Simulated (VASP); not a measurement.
Runs of VASP 6.6.1 on Ir. The structure is that of space group Pm-3m (No. 221), or close to it. The cells are those of the table. This isn't the form of Ir at room conditions, which is fcc.

```tsv
cell	gap on the mesh (eV)	pressure (GPa)
a = 2.538 Å, 1 atom	none	(b)
a = 2.502 Å, 1 atom	none	(a)
a = 2.465 Å, 1 atom	none	42.7
a = 2.639 Å, 1 atom	none	-15.6
a = 2.573 Å, 1 atom	none	-0.2
```

Alike in all rows: task single point; level PBE; potentials or basis VASP PAW PBE potentials, release 64 (Ir); no spin polarisation; k mesh 20 × 20 × 20; cutoff (eV) 500; smearing fermi-dirac 0.1 eV.

Problem. Fill in the values left out.

Solution. (a) 24.9; (b) 10.9.

Caveats: spin-orbit coupling is left out, which moves the levels of the heavy elements; the cell stands under pressure (at least some runs); the cell stands under tension (at least some runs).

A k mesh can miss the band edges, and the runs leave out spin-orbit coupling on Ir.

A gap of «none» marks levels without a gap at the run's occupations.

Run times: 5 timed runs behind this (PBE single point) took 20 to 28 s of wall time each (median 26 s), on one MPI rank of Intel Xeon (Emerald Rapids) or Intel Xeon 8481C. Launch command: `mpirun -np 1 vasp_std > vasp.out`. The hosts were shared, so the times are rough.
